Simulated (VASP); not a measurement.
# AlN (I-4) in VASP: notebook

Runs on AlN. Level: PBE. Tasks: single point, relaxation of cell and atoms.

Program: VASP 6.6.1. These are calculated values, not measurements. Logs are shortened: lines on timing, memory, paths and dates and some standing lists are left out, and cuts for length are marked.

## (1) The cell of the first run

Symmetry: I-4, No. 82, tetragonal system. Conventional cell: a = 5.107 Å, b = 5.107 Å, c = 5.090 Å, α = 90.00°, β = 90.00°, γ = 90.00°. Within 2.4 Å of Al (site symmetry 1) lie 3 N at 1.81 to 1.82 Å and 1 Al at 1.83 Å. N (site symmetry 1) has 3 Al at 1.81 to 1.82 Å and 1 N at 1.83 Å within 2.4 Å.

The cell was generated, and may not be a known phase.

## (2) Single point, PBE

INCAR

```
SYSTEM = AlN
ALGO = Normal ; EDIFF = 1E-6
ENCUT = 520 ; GGA = PE
ISIF = 2 ; ISMEAR = 0
LASPH = .TRUE. ; LCHARG = .FALSE.
LREAL = .FALSE. ; LWAVE = .FALSE.
NBANDS = 26 ; NELM = 60
PREC = Accurate ; SIGMA = 0.1
```

KPOINTS

```
k-points
0
G
  6 6 6
  0 0 0
```

POSCAR

```
AlN
1.0
   -2.5534199700      2.5534199700      2.5448905800
    2.5534199700     -2.5534199700      2.5448905800
    2.5534199700      2.5534199700     -2.5448905800
Al N
4 4
Direct
    0.3766555500      0.3298773600      0.2497284300
    0.0801489200      0.1269271200      0.7502715700
    0.6701226400      0.9198510800      0.0467782000
    0.8730728800      0.6233444500      0.9532218000
    0.0798773600      0.3301489200      0.4532218000
    0.8769271200      0.6266555500      0.5467782000
    0.3733444500      0.9201226400      0.2502715700
    0.6698510800      0.1230728800      0.7497284300
```

Potentials or basis: VASP PAW PBE potentials, release 64 (Al, N).

On the command line:

```console
$ cat potpaw_PBE.64/Al/POTCAR potpaw_PBE.64/N/POTCAR > POTCAR
$ mpirun -np 1 vasp_std > vasp.out
```

OUTCAR:

```text
SYSTEM = AlN
   EDIFF = 1E-6
   ENCUT = 520
   GGA = PE
   ISIF = 2
   ISMEAR = 0
   LASPH = .TRUE.
   LREAL = .FALSE.
   NELM = 60
   PREC = Accurate

 ion  position               nearest neighbor table
   1  0.377  0.330  0.250-   7 1.81   5 1.82   6 1.82   2 1.83   3 2.65   4 2.65   4 2.66   3 2.66
                             3 3.05   4 3.05   4 3.08   3 3.08   2 3.14   2 3.14
   2  0.080  0.127  0.750-   8 1.81   6 1.82   5 1.82   1 1.83   4 2.65   3 2.65   4 2.66   3 2.66
                             3 3.05   4 3.05   3 3.08   4 3.08   1 3.14   1 3.14
   3  0.670  0.920  0.047-   5 1.81   7 1.82   8 1.82   4 1.83   1 2.65   2 2.65   2 2.66   1 2.66
                             1 3.05   2 3.05   2 3.08   1 3.08   4 3.14   4 3.14
   4  0.873  0.623  0.953-   6 1.81   7 1.82   8 1.82   3 1.83   2 2.65   1 2.65   2 2.66   1 2.66
                             1 3.05   2 3.05   1 3.08   2 3.08   3 3.14   3 3.14
   5  0.080  0.330  0.453-   3 1.81   1 1.82   2 1.82
   6  0.877  0.627  0.547-   4 1.81   1 1.82   2 1.82
   7  0.373  0.920  0.250-   1 1.81   3 1.82   4 1.82
   8  0.670  0.123  0.750-   2 1.81   4 1.82   3 1.82

  LATTYP: Found a body centered tetragonal cell.
 ALAT       =     5.1068399400
 C/A-ratio  =     0.9966596212

  Lattice vectors:

 A1 = (  -2.5534199700,   2.5534199700,   2.5448905800)
 A2 = (   2.5534199700,  -2.5534199700,   2.5448905800)
 A3 = (   2.5534199700,   2.5534199700,  -2.5448905800)

Analysis of symmetry for initial positions (statically):
=====================================================================
 Subroutine PRICEL returns:
 Original cell was already a primitive cell.

 Routine SETGRP: Setting up the symmetry group for a
 body centered tetragonal supercell.

 Subroutine GETGRP returns: Found  4 space group operations
 (whereof  4 operations were pure point group operations)
 out of a pool of 16 trial point group operations.

The static configuration has the point symmetry S_4 .

Analysis of symmetry for dynamics (positions and initial velocities):
=====================================================================
 Subroutine PRICEL returns:
 Original cell was already a primitive cell.

 Routine SETGRP: Setting up the symmetry group for a
 body centered tetragonal supercell.

 Subroutine GETGRP returns: Found  4 space group operations
 (whereof  4 operations were pure point group operations)
[... 112 lines left out ...]
   ENCUT  =  520.0 eV  38.22 Ry    6.18 a.u.   8.21  8.21  8.21*2*pi/ulx,y,z
   NELM   =     60;   NELMIN=  2; NELMDL= -5     # of ELM steps
   EDIFF  = 0.1E-05   stopping-criterion for ELM
   LREAL  =      F    real-space projection
[... 7 lines left out ...]
   TEBEG  =    0.0;   TEEND  =   0.0 temperature during run
   PSTRESS=    0.0 pullay stress
   NELECT =      32.0000    total number of electrons
   NUPDOWN=      -1.0000    fix difference up-down
   EMIN   =  10.00;   EMAX   =-10.00  energy-range for DOS
   EFERMI =   0.00;   METHOD = LEGACY
   ISMEAR =     0;   SIGMA  =   0.10  broadening in eV -4-tet -1-fermi 0-gaus
   EFERMI_NEDOS =   21; number of points for ismear=-14 and -15
   IALGO  =     38    algorithm
   IMIX   =      4    mixing-type and parameters
     AMIX     =   0.40;   BMIX     =  1.00
     AMIX_MAG =   1.60;   BMIX_MAG =  1.00
  volume/ion in A,a.u.               =       8.30        55.99
  Fermi-wavevector in a.u.,A,eV,Ry     =   1.283710  2.425860 22.421198  1.647912
  Thomas-Fermi vector in A             =   2.415947
   LORBIT       =      0    0 simple, 1 ext, 2 COOP (PROOUT), +10 PAW based schemes
   GGA     = PE    functional components
   LHFCALC =     F    Hartree Fock is set to
   AEXX    =    0.0000 exact exchange contribution
   IVDW    =     0    specifies the selected vdW correction
   LEPSILON=     F    determine dielectric tensor
   LRPA    =     F    only Hartree local field effects (RPA)
 non-spin polarized calculation
 Gauss-broadening in eV      SIGMA  =   0.10
  energy-cutoff  :      520.00
  volume of cell :       66.37
 maximum number of plane-waves:      1830
 NGX is ok and might be reduce to    36

 number of electron      32.0000001 magnetization

 Free energy of the ion-electron system (eV)
  ---------------------------------------------------
  ext. energy  EPLUGINS =         0.00000000
  ---------------------------------------------------
  free energy    TOTEN  =       -37.80025822 eV

  energy without entropy =      -37.79302052  energy(sigma->0) =      -37.79663937

 E-fermi :  11.4389     XC(G=0): -12.1959

 val. band max:       11.4340380197   @ k =  -0.3333   0.5000   0.1667
 cond. band min:      11.4477163278   @ k =  -0.3333   0.3333   0.1667
 fundamental gap:      0.0136783081
 Fermi energy:        11.4388625726

 k-point     1 :       0.0000    0.0000    0.0000
  band No.  band energies     occupation
      1      -8.4811      2.00000
      2      -4.7015      2.00000
      3      -3.3569      2.00000
      4      -3.3569      2.00000
      5       2.1566      2.00000
      6       3.3770      2.00000
[... 685 lines left out ...]
     25      20.0448      0.00000
     26      21.2147      0.00000

 [... further k-points ...]

------------------------ aborting loop because EDIFF is reached ----------------------------------------

  FORCE on cell =-STRESS in cart. coord.  units (eV):
  Direction    XX          YY          ZZ          XY          YZ          ZX
  --------------------------------------------------------------------------------------
  -------------------------------------------------------------------------------------
  Total       48.9266771     48.9266771     24.2624954      0.0000001      0.0000000      0.0000000
  in kB     1181.0891970   1181.0891970    585.6962488      0.0000019      0.0000000      0.0000000
  external PRESSURE =     982.6248809 kB  Pullay stress =       0.0000000 kB

 VOLUME and BASIS-vectors are now :
 -----------------------------------------------------------------------------
  energy-cutoff  :      520.00
  volume of cell :       66.37
      direct lattice vectors                 reciprocal lattice vectors
    -2.553419970  2.553419970  2.544890580     0.000000000  0.195815810  0.196472101
     2.553419970 -2.553419970  2.544890580     0.195815810  0.000000000  0.196472101
     2.553419970  2.553419970 -2.544890580     0.195815810  0.195815810  0.000000000

 POSITION                                       TOTAL-FORCE (eV/Angst)
 -----------------------------------------------------------------------------------
      0.51822      0.75711      1.16252         8.639513      9.636331      1.746060
      2.03520      1.79631     -1.38237        -8.639513     -9.636331      1.746060
      0.75711     -0.51822      3.92726         9.636331     -8.639513     -1.746060
      1.79631      3.07164      1.38237        -9.636331      8.639513     -1.746060
      1.79631      0.51822     -0.10993         2.262810     -0.486623      1.261627
      0.75711      2.03520      2.43496        -2.262810      0.486623      1.261627
      2.03520     -0.75711      2.65482         0.486623      2.262810     -1.261627
      0.51822      3.31053      0.10993        -0.486623     -2.262810     -1.261627
 -----------------------------------------------------------------------------------
    total drift:                                0.000041     -0.000037      0.000001

  FREE ENERGIE OF THE ION-ELECTRON SYSTEM (eV)
  ---------------------------------------------------
  free  energy   TOTEN  =       -37.8002582170 eV

  energy  without entropy=      -37.7930205239  energy(sigma->0) =      -37.79663937
```

stdout:

```text
POSCAR found type information on POSCAR AlN
 POSCAR found :  2 types and       8 ions
 scaLAPACK will be used
 LDA part: xc-table for (Slater+PW92), standard interpolation
 POSCAR, INCAR and KPOINTS ok, starting setup
 FFT: planning ... GRIDC
 FFT: planning ... GRID_SOFT
 FFT: planning ... GRID
 WAVECAR not read
 entering main loop
```

Run time: 56 s. Hardware: 1 thread of Intel Xeon Platinum 8259CL at 2.50GHz (Skylake/Cascade Lake), shared host; peak memory 0.22 GiB.

Results:

```
Free energy            : -37.8003 eV
Pressure               : 98.3 GPa
Largest force          : 13.059 eV/Å
Band gap on the k mesh : zero (bands 16 and 17 overlap by 0.47 eV)
```

Forces in eV/Å, atoms in the order of the input:
```
Al   8.640  9.636  1.746
Al  -8.640 -9.636  1.746
Al   9.636 -8.640 -1.746
Al  -9.636  8.640 -1.746
N    2.263 -0.487  1.262
N   -2.263  0.487  1.262
N    0.487  2.263 -1.262
N   -0.487 -2.263 -1.262
```

Caveat: the stress differs along the axes, from 59 to 118 GPa; semilocal functionals underestimate gaps, and a narrow one can read as zero; forces of over 1 eV/Å act on the atoms, so gaps and moduli don't describe the material at rest.

[end of part 1 of 2]
